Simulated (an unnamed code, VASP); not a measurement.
## GaN: VASP beside the unnamed code

Contents of INCAR:

```
SYSTEM = GaN
  PREC = Accurate
  ENCUT = 600
  EDIFF = 1E-7
  ISMEAR = 0
  SIGMA = 0.1
  LREAL = .False.
  LASPH = .True.
  NELM = 100
  ALGO = Normal
  ISIF = 3
  LWAVE = .False.
  LCHARG = .False.
  GGA = PE
  IBRION = 2
  NSW = 90
  EDIFFG = -0.04
```

File KPOINTS:

```
regular mesh
0
Gamma
  6 6 2
  0 0 0
```

Contents of POSCAR:

```
GaN
1.0
    3.2108682500      0.0000000000      0.0000000000
   -1.6054341200      2.7806934700      0.0000000000
    0.0000000000      0.0000000000     10.5803864400
Ga N
4 4
Direct
    0.3333333300      0.6666666700      0.8750000000
    0.6666666700      0.3333333300      0.1250000000
    0.6666666700      0.3333333300      0.3750000000
    0.3333333300      0.6666666700      0.6250000000
    0.6666666700      0.3333333300      0.7500000000
    0.0000000000      0.0000000000      0.0000000000
    0.3333333300      0.6666666700      0.2500000000
    0.0000000000      0.0000000000      0.5000000000
```

Input for the unnamed code:

```yaml
crystal:
  lattice:
    - [3.21086825, 0.0, 0.0]
    - [-1.60543412, 2.78069347, 0.0]
    - [0.0, 0.0, 10.58038644]
  atoms:
    - { symbol: Ga, position: [0.33333333, 0.66666667, 0.875] }
    - { symbol: Ga, position: [0.66666667, 0.33333333, 0.125] }
    - { symbol: Ga, position: [0.66666667, 0.33333333, 0.375] }
    - { symbol: Ga, position: [0.33333333, 0.66666667, 0.625] }
    - { symbol: "N", position: [0.66666667, 0.33333333, 0.75] }
    - { symbol: "N", position: [0.0, 0.0, 0.0] }
    - { symbol: "N", position: [0.33333333, 0.66666667, 0.25] }
    - { symbol: "N", position: [0.0, 0.0, 0.5] }
basis:
  ecutwfc: 420
kpoints:
  mp_grid: { grid: [6, 6, 2] }
hamiltonian:
  xc: pbe
scf:
  occupations: { method: gaussian, width: 0.1 }
  lower_state_search: "off"
output:
  forces: true
  stress: true
  eigenvalues: true
relax:
  adjacent_minimum: "off"
  f_tol: 0.04
  max_steps: 70
  cell: { stress_tol: 0.4 }
```

Alike in both runs: task relaxation of cell and atoms; functional PBE; k mesh 6 × 6 × 2; occupations gaussian, width 0.1 eV; no spin polarisation.

```csv
,VASP,unnamed code
version,VASP 6.6.1,unnamed code
potentials or method,"VASP PAW PBE potentials, release 64 (Ga_d, N), cutoff 600 eV","scalar-relativistic, plane waves, PAW"
valence electrons in the cell,72,72
```

```csv
,VASP,unnamed code,unnamed code less VASP
"gap on the k mesh at the Fermi level, each at its own relaxed structure (eV)",1.03,1.06,+0.033
relaxed volume (Å³/atom),9.89,9.85,-0.044
relaxed length of the cell vector where the two differ most in proportion (Å),10.035,10.019,-0.0156
```

Noted on VASP's run: the volume moved by over 15 %.

Cost of the runs:

|  | VASP | unnamed code |
| --- | --- | --- |
| wall time | not given | 21 s |
| run on | 1 core | 1 thread |
| processor | Intel Xeon 8259CL | Intel Xeon Platinum 8375C (Ice Lake) |
| launch command | `mpirun -np 1 vasp_std > vasp.out` | `dft run input.yaml --threads 1 --pin off --max-ram 2560MiB --backend cpu --events-out ev --progress --plain --runs-dir out` |

Each run was timed once on a shared host, so it is rough. The unnamed code's time covers its whole relaxation, of 8 steps. The unnamed code was a development build.
